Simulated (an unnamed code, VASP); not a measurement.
# Two plane-wave programs on Hf4Si3O16

```
CELL_PARAMETERS angstrom
6.64534 0.00000 0.00000
0.00000 6.64534 0.00000
0.00000 0.00000 6.01432
ATOMIC_POSITIONS crystal
Hf 0.00010 0.00014 0.00053
Hf 0.50014 0.50004 0.50078
Hf 0.00014 0.50015 0.25066
Hf 0.50010 0.00002 0.75066
Si 0.50014 0.50002 0.99706
Si 0.50011 0.00004 0.25066
Si 0.00010 0.00015 0.50425
O 0.00017 0.81546 0.32869
O 0.50016 0.31007 0.82663
O 0.18902 0.50005 0.56293
O 0.68832 0.99999 0.07865
O 0.31192 0.99998 0.07860
O 0.81127 0.50006 0.56294
O 0.00010 0.18476 0.32859
O 0.50015 0.68992 0.82655
O 0.31547 0.50008 0.17265
O 0.81016 0.00017 0.67470
O 0.00007 0.68904 0.93839
O 0.50006 0.18826 0.42265
O 0.00012 0.31129 0.93836
O 0.50011 0.81186 0.42272
O 0.19002 0.00018 0.67475
O 0.68478 0.50006 0.17270
```

Alike in both runs: functional PBE; k mesh 1 × 1 × 1; occupations fermi-dirac, width 0.01 eV; no spin polarisation.

The unnamed code relaxed the structure, and its values are those at the end. VASP's run is a single point on that final structure, the one shown.

|  | VASP | unnamed code |
| --- | --- | --- |
| version | VASP 6.6.1 | unnamed code |
| potentials or method | VASP PAW PBE potentials, release 64 (Hf_pv, Si, O), cutoff 520 eV | plane-wave PAW DFT |
| valence electrons in the cell | 148 | 212 |

|  | VASP | unnamed code | unnamed code less VASP |
| --- | --- | --- | --- |
| rms of the force components (eV/Å) | 0.080 | 0.001 | -0.0792 |

VASP's potentials hold 148 valence electrons a cell and the unnamed code's 212, so a difference there can come from the potentials and not from the codes.

Neither program's run includes spin-orbit coupling.

How long it took:

- unnamed code: 16 s of wall time on 1 NVIDIA H100 GPU, with 2 threads of an AMD EPYC 7R13 (Zen 3).

Each run was timed once on a host shared with other jobs, which can slow it. The unnamed code's time covers its whole relaxation, of 6 steps. The unnamed code was a development build.
